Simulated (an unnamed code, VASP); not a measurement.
InAs in VASP and in the unnamed code

INCAR

```
PREC = Accurate ; ENCUT = 510
EDIFF = 1E-6 ; ISMEAR = -1
SIGMA = 0.02 ; LREAL = F
LASPH = T ; NELM = 120
ALGO = Normal ; ISIF = 2
LWAVE = F ; LCHARG = F
GGA = PE ; NBANDS = 21
GGA_COMPAT = F
```

Contents of KPOINTS:

```
regular mesh
0
Gamma
  8 8 8
```

File POSCAR:

```
InAs
1.0
   -0.0805579514      3.0503972791      3.0503972791
    3.0503972791     -0.0805579514      3.0503972791
    3.0503972791      3.0503972791     -0.0805579514
In As
1 1
Direct
   -0.0021474167     -0.0021474167     -0.0021474167
    0.2521474167      0.2521474167      0.2521474167
```

Input for the unnamed code:

```yaml
crystal:
  lattice:
    - [-0.0805579514, 3.0503972791, 3.0503972791]
    - [3.0503972791, -0.0805579514, 3.0503972791]
    - [3.0503972791, 3.0503972791, -0.0805579514]
  atoms:
    - { symbol: In, position: [-0.0021474167, -0.0021474167, -0.0021474167] }
    - { symbol: As, position: [0.2521474167, 0.2521474167, 0.2521474167] }
kpoints:
  mp_grid: { grid: [8, 8, 8] }
  band_path:
    path:
      - [0.0, 0.0, 0.0]
      - [-0.5, -0.5, 0.0]
      - [-0.375, -0.375, 0.25]
      - [-0.375, 0.0, 0.375]
      - [0.0, 0.0, 0.5]
      - [-0.5, -0.25, 0.25]
      - [-0.026042, 0.0, 0.02474]
    npoints: 1
hamiltonian:
  xc: pbe
scf:
  occupations: { method: fermi_dirac, width: 0.02 }
  n_extra_bands: 4
output:
  forces: true
  stress: true
  eigenvalues: true
```

Change from the starting cell: epitaxial_111 strain +2.5%.

Alike in both runs: task single point; functional PBE; k mesh 8 × 8 × 8; occupations fermi-dirac, width 0.02 eV; no spin polarisation.

|  | VASP | unnamed code |
| --- | --- | --- |
| version | VASP 6.6.1 | unnamed code |
| potentials or method | VASP PAW PBE potentials, release 64 (In_d, As_d) | plane waves, PAW |
| plane-wave cutoff (eV) | 510 | 420 |
| valence electrons in the cell | 28 | 28 |

|  | VASP | unnamed code | unnamed code less VASP |
| --- | --- | --- | --- |
| pressure (GPa) | 0.2 | 0.2 | -0.01 |
| traceless stress, the component that is largest in VASP (GPa) | 0.85 | 0.85 | -0.003 |
| rms of the force components (eV/Å) | 0.006 | 0.006 | -0.0001 |

Atom by atom the forces differ by 0.000 eV/Å (rms over components).

Run times:

- unnamed code: 4.8 s of wall time on 4 threads of an Intel Xeon at 2.5 GHz (Skylake/Cascade Lake), started by `dft run input.yaml --threads 4 --pin off --max-ram 4608MiB --backend cpu --events-out ev --progress --plain --runs-dir out`.

Each time is that of a single run on a host shared with other jobs, which can slow it. A run may also have computed things that aren't shown. The unnamed code was a development build.
